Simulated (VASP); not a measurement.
# W in VASP: single point with PBE+D3(BJ)

Aim: the single point of W with PBE+D3(BJ).

Everything below comes from runs of VASP 6.6.1. Logs are shortened: lines on timing, memory, paths and dates and some standing lists are left out, and cuts for length are marked.

## 1. The cell of the first run

The cell holds a slab with vacuum, 4 atoms: a = 3.289 Å, b = 3.289 Å, c = 25.899 Å, α = 90.00°, β = 90.00°, γ = 90.00°.

## 2. Single point, PBE+D3(BJ)

The input, INCAR:

```
SYSTEM = W
PREC = Accurate
ENCUT = 400
EDIFF = 1E-6
ISMEAR = 1
SIGMA = 0.1
LREAL = .False.
LASPH = .True.
NELM = 120
ALGO = Normal
ISIF = 2
LWAVE = .False.
LCHARG = .False.
LDIPOL = .True.
IDIPOL = 3
DIPOL = 0.5 0.5 0.662
GGA = PE
IVDW = 12
NBANDS = 36
GGA_COMPAT = .False.
NELMDL = -8
```

The input, KPOINTS:

```
Automatic mesh
0
Gamma
  10 10 1
  0 0 0
```

The input, POSCAR:

```
W
1.0
    3.2891603046      0.0000000000      0.0000000000
    0.0000000000      3.2891603046      0.0000000000
    0.0000000000      0.0000000000     25.8987747953
W
4
Direct
    0.0000000000      0.0000000000      0.5786572162
    0.5000000000      0.5000000000      0.6291736951
    1.0000000000      0.0000000000      0.6957402983
    0.5000000000      0.5000000000      0.7438006899
```

Potentials or basis: VASP PAW PBE potentials, release 64 (W_sv).

Command:

```console
$ cat potpaw_PBE.64/W_sv/POTCAR > POTCAR
$ mpirun -np 1 vasp_std > vasp.out
```

OUTCAR:

```text
SYSTEM = W
   PREC = Accurate
   ENCUT = 400
   EDIFF = 1E-6
   ISMEAR = 1
   LREAL = .False.
   LASPH = .True.
   NELM = 120
   ISIF = 2
   GGA = PE
   IVDW = 12
   NELMDL = -8
 IVDW          = 12

 ion  position               nearest neighbor table
   1  0.000  0.000  0.579-   2 2.67   2 2.67   2 2.67   2 2.67   3 3.03
   2  0.500  0.500  0.629-   1 2.67   1 2.67   1 2.67   1 2.67   3 2.90   3 2.90   3 2.90   3 2.90
                             4 2.97
   3  0.000  0.000  0.696-   4 2.64   4 2.64   4 2.64   4 2.64   2 2.90   2 2.90   2 2.90   2 2.90
                             1 3.03
   4  0.500  0.500  0.744-   3 2.64   3 2.64   3 2.64   3 2.64   2 2.97

  LATTYP: Found a simple tetragonal cell.
 ALAT       =     3.2891603046
 C/A-ratio  =     7.8739776712

  Lattice vectors:

 A1 = (   3.2891603046,   0.0000000000,   0.0000000000)
 A2 = (   0.0000000000,   3.2891603046,   0.0000000000)
 A3 = (   0.0000000000,   0.0000000000,  25.8987747953)

Analysis of symmetry for initial positions (statically):
=====================================================================
 Subroutine PRICEL returns:
 Original cell was already a primitive cell.

 Routine SETGRP: Setting up the symmetry group for a
 simple tetragonal supercell.

 Subroutine GETGRP returns: Found  8 space group operations
 (whereof  8 operations were pure point group operations)
 out of a pool of 16 trial point group operations.

The static configuration has the point symmetry C_4v.

Analysis of symmetry for dynamics (positions and initial velocities):
=====================================================================
 Subroutine PRICEL returns:
 Original cell was already a primitive cell.

 Routine SETGRP: Setting up the symmetry group for a
 simple tetragonal supercell.

 Subroutine GETGRP returns: Found  8 space group operations
 (whereof  8 operations were pure point group operations)
 out of a pool of 16 trial point group operations.

The dynamic configuration has the point symmetry C_4v.

 Subroutine INISYM returns: Found  8 space group operations
 (whereof  8 operations are pure point group operations),
 and found     1 'primitive' translations

----------------------------------------------------------------------------------------

                                     Primitive cell

  volume of cell :     280.1879

  direct lattice vectors                    reciprocal lattice vectors
     3.289160305  0.000000000  0.000000000     0.304028964  0.000000000  0.000000000
     0.000000000  3.289160305  0.000000000     0.000000000  0.304028964  0.000000000
     0.000000000  0.000000000 25.898774795     0.000000000  0.000000000  0.038611865

  length of vectors
     3.289160305  3.289160305 25.898774795     0.304028964  0.304028964  0.038611865

  position of ions in fractional coordinates (direct lattice)
     0.000000000  0.000000000  0.578657216
     0.500000000  0.500000000  0.629173695
     0.000000000  0.000000000  0.695740298
     0.500000000  0.500000000  0.743800690

  ion indices of the primitive-cell ions
   primitive index   ion index
                 1           1
                 2           2
                 3           3
                 4           4

----------------------------------------------------------------------------------------

 KPOINTS: Automatic mesh

Automatic generation of k-mesh.
 Grid dimensions read from file:
 generate k-points for:   10   10    1

 Generating k-lattice:

  Cartesian coordinates                     Fractional coordinates (reciprocal lattice)
     0.030402896  0.000000000  0.000000000     0.100000000  0.000000000  0.000000000
     0.000000000  0.030402896  0.000000000     0.000000000  0.100000000  0.000000000
     0.000000000  0.000000000  0.038611865     0.000000000  0.000000000  1.000000000

  Length of vectors
     0.030402896  0.030402896  0.038611865

  Shift w.r.t. Gamma in fractional coordinates (k-lattice)
     0.000000000  0.000000000  0.000000000

 Subroutine IBZKPT returns following result:
 ===========================================

 Found     21 irreducible k-points:

 Following reciprocal coordinates:
            Coordinates               Weight
  0.000000  0.000000  0.000000      1.000000
  0.100000  0.000000  0.000000      4.000000
  0.200000  0.000000  0.000000      4.000000
  0.300000  0.000000  0.000000      4.000000
  0.400000  0.000000  0.000000      4.000000
  0.500000  0.000000  0.000000      2.000000
[... 13 lines left out ...]
  0.500000  0.400000  0.000000      4.000000
  0.500000  0.500000  0.000000      1.000000
   k-points           NKPTS =     21   k-points in BZ     NKDIM =     21   number of bands    NBANDS=     36
   number of dos      NEDOS =    301   number of ions     NIONS =      4
   total plane-waves  NPLWV = 103680
   dimension x,y,z NGX =    24 NGY =   24 NGZ =  180
   dimension x,y,z NGXF=    48 NGYF=   48 NGZF=  360
   ions per type =               4
   NGX,Y,Z   is equivalent  to a cutoff of  12.13, 12.13, 11.55 a.u.
   NGXF,Y,Z  is equivalent  to a cutoff of  24.26, 24.26, 23.11 a.u.
 SYSTEM =  W
   PREC   = accura    normal or accurate (medium, high low for compatibility)
   ISTART =      0    job   : 0-new  1-cont  2-samecut
   ICHARG =      2    charge: 1-file 2-atom 10-const
   ISPIN  =      1    spin polarized calculation?
   LNONCOLLINEAR =      F non collinear calculations
   LSORBIT =      F    spin-orbit coupling
   LASPH  =      T    aspherical Exc in radial PAW
   ENCUT  =  400.0 eV  29.40 Ry    5.42 a.u.   5.36  5.36 42.23*2*pi/ulx,y,z
   NELM   =    120;   NELMIN=  2; NELMDL= -8     # of ELM steps
   EDIFF  = 0.1E-05   stopping-criterion for ELM
   LREAL  =      F    real-space projection
   EDIFFG = 0.1E-04   stopping-criterion for IOM
   NSW    =      0    number of steps for IOM
   IBRION =     -1    ionic relax: 0-MD 1-quasi-New 2-CG
   NFREE  =      0    steps in history (QN), initial steepest desc. (CG)
   ISIF   =      2    stress and relaxation
   ISYM   =      2    0-nonsym 1-usesym 2-fastsym
   POTIM  = 0.5000    time-step for ionic-motion
   TEBEG  =    0.0;   TEEND  =   0.0 temperature during run
   PSTRESS=    0.0 pullay stress
   NELECT =      56.0000    total number of electrons
   NUPDOWN=      -1.0000    fix difference up-down
   EMIN   =  10.00;   EMAX   =-10.00  energy-range for DOS
   EFERMI =   0.00;   METHOD = LEGACY
   ISMEAR =     1;   SIGMA  =   0.10  broadening in eV -4-tet -1-fermi 0-gaus
   EFERMI_NEDOS =   21; number of points for ismear=-14 and -15
   IALGO  =     38    algorithm
   IMIX   =      4    mixing-type and parameters
     AMIX     =   0.40;   BMIX     =  1.00
     AMIX_MAG =   1.60;   BMIX_MAG =  1.00
  volume/ion in A,a.u.               =      70.05       472.70
  Fermi-wavevector in a.u.,A,eV,Ry     =   0.957167  1.808783 12.465233  0.916169
  Thomas-Fermi vector in A             =   2.086161
   LORBIT       =      0    0 simple, 1 ext, 2 COOP (PROOUT), +10 PAW based schemes
   GGA     = PE    functional components
   LHFCALC =     F    Hartree Fock is set to
   AEXX    =    0.0000 exact exchange contribution
   IVDW    =    12    specifies the selected vdW correction
   LEPSILON=     F    determine dielectric tensor
   LRPA    =     F    only Hartree local field effects (RPA)
 non-spin polarized calculation
 Methfessel and Paxton  Order N= 1 SIGMA  =   0.10
  energy-cutoff  :      400.00
  volume of cell :      280.19
 maximum number of plane-waves:      5151
 NGX is ok and might be reduce to    24

 dipolmoment           0.000000      0.000000     -0.004180 electrons x Angstroem

 number of electron      56.0000018 magnetization

 dipolmoment           0.000000      0.000000      0.001640 electrons x Angstroem

 Free energy of the ion-electron system (eV)
  ---------------------------------------------------
  ext. energy  EPLUGINS =         0.00000000
  ---------------------------------------------------
  free energy    TOTEN  =       -46.57807643 eV

  energy without entropy =      -46.57685998  energy(sigma->0) =      -46.57767095

 E-fermi :  -0.5069     XC(G=0):  -4.0422

 val. band max:       -0.5351952672   @ k =   0.2000   0.0000   0.0000
 cond. band min:      -0.4772477674   @ k =   0.2000   0.1000   0.0000
 fundamental gap:      0.0579474998
 Fermi energy:        -0.5068516512

 k-point     1 :       0.0000    0.0000    0.0000
  band No.  band energies     occupation
      1     -74.4962      2.00000
      2     -74.4447      2.00000
      3     -74.2926      2.00000
      4     -74.2476      2.00000
      5     -38.9614      2.00000
      6     -38.9614      2.00000
[... 28 lines left out ...]
     35       1.8264      0.00000
     36       2.4308      0.00000

 k-point     2 :       0.1000    0.0000    0.0000
  band No.  band energies     occupation
      1     -74.4912      2.00000
      2     -74.4414      2.00000
      3     -74.2956      2.00000
      4     -74.2510      2.00000
      5     -39.0000      2.00000
      6     -38.9406      2.00000
[... 28 lines left out ...]
     35       1.8821      0.00000
     36       2.0864      0.00000

 k-point     3 :       0.2000    0.0000    0.0000
  band No.  band energies     occupation
      1     -74.4772      2.00000
      2     -74.4324      2.00000
      3     -74.3043      2.00000
      4     -74.2607      2.00000
      5     -39.0670      2.00000
      6     -39.0049      2.00000
[... 28 lines left out ...]
     35       2.0661      0.00000
     36       2.0936      0.00000
[... 625 lines left out ...]
 k-point    20 :       0.5000    0.4000    0.0000
  band No.  band energies     occupation
      1     -74.4142      2.00000
      2     -74.4081      2.00000
      3     -74.3325      2.00000
      4     -74.2889      2.00000
      5     -39.2274      2.00000
      6     -39.2223      2.00000
[... 28 lines left out ...]
     35       2.4340      0.00000
     36       2.4634      0.00000

 k-point    21 :       0.5000    0.5000    0.0000
  band No.  band energies     occupation
      1     -74.4137      2.00000
      2     -74.4076      2.00000
      3     -74.3320      2.00000
      4     -74.2884      2.00000
      5     -39.2493      2.00000
      6     -39.2493      2.00000
[... 28 lines left out ...]
     35       2.2696      0.00000
     36       2.3010      0.00000

------------------------ aborting loop because EDIFF is reached ----------------------------------------

 vacuum level on the upper side and lower side of the slab       (xc-potential included)         0.004        -0.023

 Edisp (eV)   -1.58180

 E8    (eV) :    -0.8506

  FORCE on cell =-STRESS in cart. coord.  units (eV):
  Direction    XX          YY          ZZ          XY          YZ          ZX
  --------------------------------------------------------------------------------------
  -------------------------------------------------------------------------------------
  Total      -7.87124    -7.87124    -2.15999     0.00000    -0.00000     0.00000
  in kB     -45.00950   -45.00950   -12.35131     0.00000    -0.00000     0.00000
  external pressure =      -34.12 kB  Pullay stress =        0.00 kB

 VOLUME and BASIS-vectors are now :
 -----------------------------------------------------------------------------
  energy-cutoff  :      400.00
  volume of cell :      280.19
      direct lattice vectors                 reciprocal lattice vectors
     3.289160305  0.000000000  0.000000000     0.304028964  0.000000000  0.000000000
     0.000000000  3.289160305  0.000000000     0.000000000  0.304028964  0.000000000
     0.000000000  0.000000000 25.898774795     0.000000000  0.000000000  0.038611865

 POSITION                                       TOTAL-FORCE (eV/Angst)
 -----------------------------------------------------------------------------------
      0.00000      0.00000     14.98651         0.000000     -0.000000      1.049988
      1.64458      1.64458     16.29483        -0.000000     -0.000000     -0.760800
      0.00000      0.00000     18.01882         0.000000     -0.000000     -0.102631
      1.64458      1.64458     19.26353         0.000000      0.000000     -0.186557
 -----------------------------------------------------------------------------------
    total drift:                                0.000000     -0.000000      0.000145

  FREE ENERGIE OF THE ION-ELECTRON SYSTEM (eV)
  ---------------------------------------------------
  free  energy   TOTEN  =       -48.1598762465 eV

  energy  without entropy=      -48.1586597907  energy(sigma->0) =      -48.15947076

 vacuum level on the upper side and lower side of the slab         3.543         3.515
```

It took 5.1 min on 1 thread of Intel Xeon 8481C, shared host; peak memory 0.36 GiB.

Results:

```yaml
Free_energy: -48.1599 eV
Largest_force: 1.050 eV/Å
Band_gap_on_the_k_mesh: zero (bands 28 and 29 overlap by 1.24 eV)
Dispersion_energy_per_atom: -0.395 eV
```

Forces on the atoms (eV/Å):
```
W    0.000  0.000  1.050
W    0.000  0.000 -0.761
W    0.000  0.000 -0.103
W    0.000  0.000 -0.187
```

Caveat: spin-orbit coupling is left out, which moves the levels of the heavy elements.

The gap in the log of VASP goes by the Fermi energy; the results here count the filled bands.